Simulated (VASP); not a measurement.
# Te2Mo (P2_1/m) in VASP: notebook, part 2 of 2

VASP 6.6.1. Earlier steps stand in the parts before.

## 4. Single point, LDA+U

This run uses another cell than the first one, of 25.30 Å³/atom.

File INCAR:

```
SYSTEM = Te2Mo
PREC     = Accurate       ! precision mode
ENCUT    = 520            ! plane-wave cutoff, eV
EDIFF    = 1E-6           ! SCF threshold, eV
ISMEAR   = -1             ! smearing method
SIGMA    = 0.05           ! smearing width, eV
LREAL    = .FALSE.        ! projectors in reciprocal space
LASPH    = .TRUE.         ! aspherical terms in the spheres
NELM     = 150            ! most SCF steps
ALGO     = Fast           ! electronic algorithm
ISIF     = 2              ! what is computed and relaxed
LWAVE    = .FALSE.        ! write WAVECAR
LCHARG   = .TRUE.         ! write CHGCAR
LMAXMIX  = 4              ! l up to which the mixer works
LDAU     = .TRUE.         ! DFT+U
LDAUTYPE = 2            
LDAUL    = -1 2           ! shell
LDAUU    = 0 7            ! U, eV
LDAUJ    = 0 0          
LDAUPRINT= 1            
LVHAR    = .TRUE.       
NBANDS   = 64             ! bands
KPAR     = 4
```

File KPOINTS:

```
regular mesh
0
G
  4 8 2
  0 0 0
```

File POSCAR:

```
Te2Mo
1.0
    6.3300000000      0.0000000000      0.0000000000
    0.0000000000      3.4690000000      0.0000000000
   -0.9467947088      0.0000000000     13.8276237937
Te Mo
8 4
Direct
    0.9437000000      0.7500000000      0.6045000000
    0.0563000000      0.2500000000      0.3955000000
    0.9030000000      0.2500000000      0.8514000000
    0.0970000000      0.7500000000      0.1486000000
    0.4112000000      0.7500000000      0.8955000000
    0.5888000000      0.2500000000      0.1045000000
    0.4432000000      0.2500000000      0.6484000000
    0.5568000000      0.7500000000      0.3516000000
    0.8167000000      0.7500000000      0.9926000000
    0.1833000000      0.2500000000      0.0074000000
    0.6819000000      0.2500000000      0.4934000000
    0.3181000000      0.7500000000      0.5066000000
```

Potentials or basis: VASP PAW LDA potentials, release 64 (Te, Mo_sv).

Command:

```console
> cat potpaw_LDA.64/Te/POTCAR potpaw_LDA.64/Mo_sv/POTCAR > POTCAR
> mpirun -np 4 vasp_std > vasp.out
```

OUTCAR:

```text
SYSTEM = Te2Mo
   PREC = Accurate
   ENCUT = 520
   EDIFF = 1E-6
   ISMEAR = -1
   LREAL = .FALSE.
   LASPH = .TRUE.
   NELM = 150
   ISIF = 2

 ion  position               nearest neighbor table
   1  0.944  0.750  0.605-  11 2.79  11 2.79  12 2.81   2 3.49   2 3.49   7 3.62   7 3.62
   2  0.056  0.250  0.395-  12 2.79  12 2.79  11 2.81   1 3.49   1 3.49   8 3.62   8 3.62
   3  0.903  0.250  0.851-   9 2.70   9 2.70  10 2.70   5 3.65   5 3.65   5 3.67   5 3.67
   4  0.097  0.750  0.149-  10 2.70  10 2.70   9 2.70   6 3.65   6 3.65   6 3.67   6 3.67
   5  0.411  0.750  0.895-  10 2.79  10 2.79   9 2.82   6 3.50   6 3.50   3 3.65   3 3.65   3 3.67
                             3 3.67
[... 1986 lines left out ...]
  energy-cutoff  :      520.00
  volume of cell :      303.64
      direct lattice vectors                 reciprocal lattice vectors
     6.330000000  0.000000000  0.000000000     0.157977883  0.000000000  0.010816943
     0.000000000  3.469000000  0.000000000     0.000000000  0.288267512  0.000000000
    -0.946794709  0.000000000 13.827623794     0.000000000  0.000000000  0.072319005

 POSITION                                       TOTAL-FORCE (eV/Angst)
 -----------------------------------------------------------------------------------
      5.40128      2.60175      8.35880         0.005049      0.000000      0.144928
     -0.01808      0.86725      5.46883        -0.005049     -0.000000     -0.144928
      4.90989      0.86725     11.77284        -0.033360      0.000000     -0.107262
      0.47332      2.60175      2.05478         0.033360     -0.000000      0.107262
      1.75504      2.60175     12.38264        -0.016258      0.000000     -0.084427
      3.62816      0.86725      1.44499         0.016258     -0.000000      0.084427
      2.19155      0.86725      8.96583        -0.028513     -0.000000      0.059595
      3.19165      2.60175      4.86179         0.028513     -0.000000     -0.059595
      4.22992      2.60175     13.72530         0.401500     -0.000000      0.313629
      1.15328      0.86725      0.10232        -0.401500     -0.000000     -0.313629
      3.84928      0.86725      6.82255        -0.531467     -0.000000      0.240253
      1.53393      2.60175      7.00507         0.531467     -0.000000     -0.240253
 -----------------------------------------------------------------------------------
    total drift:                               -0.000000      0.000000     -0.000000

  FREE ENERGIE OF THE ION-ELECTRON SYSTEM (eV)
  ---------------------------------------------------
  free  energy   TOTEN  =       -49.7955849118 eV

  energy  without entropy=      -49.7798378859  energy(sigma->0) =      -49.78771140
```

Run time: 7.1 min. Hardware: 4 MPI ranks of Oxide Virtual Turin-like, shared host; peak memory 0.57 GiB.

What came out:

```yaml
Free_energy: -49.7956 eV
Pressure: 0.3 GPa
Largest_force: 0.583 eV/Å
Band_gap_on_the_k_mesh: zero (bands 52 and 53 overlap by 0.04 eV)
```

Forces in eV/Å, atoms in the order of the input:
```
Te   0.005  0.000  0.145
Te  -0.005  0.000 -0.145
Te  -0.033  0.000 -0.107
Te   0.033  0.000  0.107
Te  -0.016  0.000 -0.084
Te   0.016  0.000  0.084
Te  -0.029  0.000  0.060
Te   0.029  0.000 -0.060
Mo   0.402  0.000  0.314
Mo  -0.402  0.000 -0.314
Mo  -0.531  0.000  0.240
Mo   0.531  0.000 -0.240
```

Levels at points of the mesh, in eV from the Fermi level:
```csv
k point,band 50,band 51,band 52,band 53,band 54,band 55
"(0.00, 0.00, 0.00)",-0.40,-0.12,-0.04,0.29,0.38,0.86
"(0.50, 0.00, 0.00)",-1.06,-0.60,-0.55,0.57,0.63,0.69
"(0.00, 0.50, 0.00)",-1.82,-1.55,-1.55,0.99,0.99,1.28
"(0.50, 0.50, 0.00)",-1.29,-1.19,-1.19,1.29,1.29,1.38
"(0.00, 0.00, 0.50)",-0.26,-0.23,-0.21,0.30,0.38,0.86
"(0.50, 0.00, 0.50)",-0.97,-0.67,-0.45,0.61,0.66,0.66
"(0.00, 0.50, 0.50)",-1.78,-1.72,-1.72,0.82,0.82,1.45
"(0.50, 0.50, 0.50)",-1.28,-1.17,-1.17,1.21,1.21,1.34
```

Eigenvalues of the final occupation matrices:
| site | spin | trace | eigenvalues |
| --- | --- | --- | --- |
| site 9 d | 1 | 1.94 | 0.20 0.33 0.39 0.48 0.54 |
| site 9 d | 2 | 1.94 | 0.20 0.33 0.39 0.48 0.54 |
| site 10 d | 1 | 1.94 | 0.20 0.33 0.39 0.48 0.54 |
| site 10 d | 2 | 1.94 | 0.20 0.33 0.39 0.48 0.54 |
| site 11 d | 1 | 1.94 | 0.19 0.33 0.39 0.48 0.54 |
| site 11 d | 2 | 1.94 | 0.19 0.33 0.39 0.48 0.54 |
| site 12 d | 1 | 1.94 | 0.19 0.33 0.39 0.48 0.54 |
| site 12 d | 2 | 1.94 | 0.19 0.33 0.39 0.48 0.54 |

Caveat: spin-orbit coupling is left out, which moves the levels of the heavy elements; U without spin polarisation on a metal has little footing; the U is typed as a test and isn't derived for this compound.

## 5. Single point, LDA+U

This run uses another cell than the first one, of 25.30 Å³/atom.

File INCAR:

```
SYSTEM = Te2Mo
ALGO = Normal ; EDIFF = 1E-6
ENCUT = 520 ; ISIF = 2
ISMEAR = -1 ; KPAR = 4
LASPH = .True. ; LCHARG = .False.
LDAU = .True. ; LDAUJ = 0 0
LDAUL = -1 2 ; LDAUPRINT = 1
LDAUTYPE = 2 ; LDAUU = 0 6.2
LMAXMIX = 4 ; LREAL = .False.
LWAVE = .False. ; NBANDS = 64
NELM = 150 ; PREC = Accurate
SIGMA = 0.05
```

File KPOINTS:

```
k-points
0
Gamma
  4 8 2
  0 0 0
```

POSCAR is that of step 4.

Command:

```console
> cat potpaw_LDA.64/Te/POTCAR potpaw_LDA.64/Mo_sv/POTCAR > POTCAR
> mpirun -np 4 vasp_std > vasp.out
```

Wall time 10 min (4 MPI ranks of Oxide Virtual Turin-like, shared host); peak memory 0.56 GiB.

Results (log left out):

```
Free energy            : -53.3841 eV
Pressure               : -0.2 GPa
Largest force          : 0.562 eV/Å
Band gap on the k mesh : zero (bands 52 and 53 overlap by 0.08 eV)
```

Forces in eV/Å, atoms in the order of the input:
```
Te   0.011  0.000  0.089
Te  -0.011  0.000 -0.089
Te  -0.024  0.000 -0.026
Te   0.024  0.000  0.026
Te  -0.009  0.000 -0.031
Te   0.009  0.000  0.031
Te  -0.018  0.000 -0.018
Te   0.018  0.000  0.018
Mo   0.397  0.000  0.271
Mo  -0.397  0.000 -0.271
Mo  -0.523  0.000  0.206
Mo   0.523  0.000 -0.206
```

Stress tensor (GPa, compression positive):
```
-0.95  0.00  0.05
 0.00  0.67  0.00
 0.05  0.00 -0.36
```

Levels at points of the mesh, in eV from the Fermi level:
| k point | band 48 | band 49 | band 50 | band 51 | band 52 | band 53 | band 54 | band 55 | band 56 | band 57 |
| --- | --- | --- | --- | --- | --- | --- | --- | --- | --- | --- |
| (0.00, 0.00, 0.00) | -0.63 | -0.60 | -0.36 | -0.08 | -0.02 | 0.42 | 0.51 | 0.79 | 0.90 | 1.04 |
| (0.50, 0.00, 0.00) | -1.13 | -1.11 | -1.10 | -0.61 | -0.55 | 0.43 | 0.50 | 0.72 | 0.75 | 1.30 |
| (0.00, 0.50, 0.00) | -1.95 | -1.77 | -1.77 | -1.54 | -1.54 | 1.00 | 1.00 | 1.34 | 1.34 | 1.44 |
| (0.50, 0.50, 0.00) | -1.97 | -1.26 | -1.26 | -1.16 | -1.16 | 1.35 | 1.35 | 1.42 | 1.42 | 1.63 |
| (0.00, 0.00, 0.50) | -0.96 | -0.24 | -0.22 | -0.20 | -0.18 | 0.43 | 0.51 | 0.76 | 0.90 | 1.31 |
| (0.50, 0.00, 0.50) | -1.16 | -1.13 | -1.01 | -0.66 | -0.45 | 0.48 | 0.54 | 0.69 | 0.78 | 1.15 |
| (0.00, 0.50, 0.50) | -1.80 | -1.74 | -1.74 | -1.69 | -1.69 | 0.87 | 0.87 | 1.44 | 1.44 | 1.44 |
| (0.50, 0.50, 0.50) | -1.96 | -1.25 | -1.25 | -1.14 | -1.14 | 1.25 | 1.25 | 1.41 | 1.41 | 1.59 |

Eigenvalues of the final occupation matrices:
```tsv
site	spin	trace	eigenvalues
site 9 d	1	1.95	0.21 0.34 0.39 0.48 0.53
site 9 d	2	1.95	0.21 0.34 0.39 0.48 0.53
site 10 d	1	1.95	0.21 0.34 0.39 0.48 0.53
site 10 d	2	1.95	0.21 0.34 0.39 0.48 0.53
site 11 d	1	1.95	0.21 0.34 0.39 0.48 0.53
site 11 d	2	1.95	0.21 0.34 0.39 0.48 0.53
site 12 d	1	1.95	0.21 0.34 0.39 0.48 0.53
site 12 d	2	1.95	0.21 0.34 0.39 0.48 0.53
```

Caveat: spin-orbit coupling is left out, which moves the levels of the heavy elements; U without spin polarisation on a metal has little footing; the U is typed as a test and isn't derived for this compound.

## 6. Overview

```tsv
level	potentials or basis	U	cell	k mesh	gap on the mesh (eV)	pressure (GPa)	largest force (eV/Å)
PBE+D4	VASP PAW PBE potentials, release 64 (Te, Mo_sv)	-	a = 6.341, b = 3.470, c = 13.352 Å, angles 90.0, 94.4, 90.0°, 12 atoms, atomic positions A	3 × 6 × 2	none	0.0	0.03
PBE+D3(BJ)	VASP PAW PBE potentials, release 64 (Te, Mo_sv)	-	a = 6.454, b = 3.537, c = 14.132 Å, angles 90.0, 93.9, 90.0°, 12 atoms, atomic positions B	4 × 8 × 2	none	-5.8	0.69
LDA+U	VASP PAW LDA potentials, release 64 (Te, Mo_sv)	Mo d U = 7.0 eV	a = 6.330, b = 3.469, c = 13.860 Å, angles 90.0, 93.9, 90.0°, 12 atoms, atomic positions B	4 × 8 × 2	none	0.3	0.58
LDA+U	VASP PAW LDA potentials, release 64 (Te, Mo_sv)	Mo d U = 6.2 eV	a = 6.330, b = 3.469, c = 13.860 Å, angles 90.0, 93.9, 90.0°, 12 atoms, atomic positions B	4 × 8 × 2	none	-0.2	0.56
```

Alike in all rows: task single point; no spin polarisation; cutoff (eV) 520; smearing fermi-dirac 0.05 eV.

Caveats: spin-orbit coupling is left out, which moves the levels of the heavy elements; U without spin polarisation on a metal has little footing (at least some runs); the U is typed as a test and isn't derived for this compound (at least some runs); the cell stands under tension (at least some runs).

Absolute energies hang on the potentials; compare differences alone.
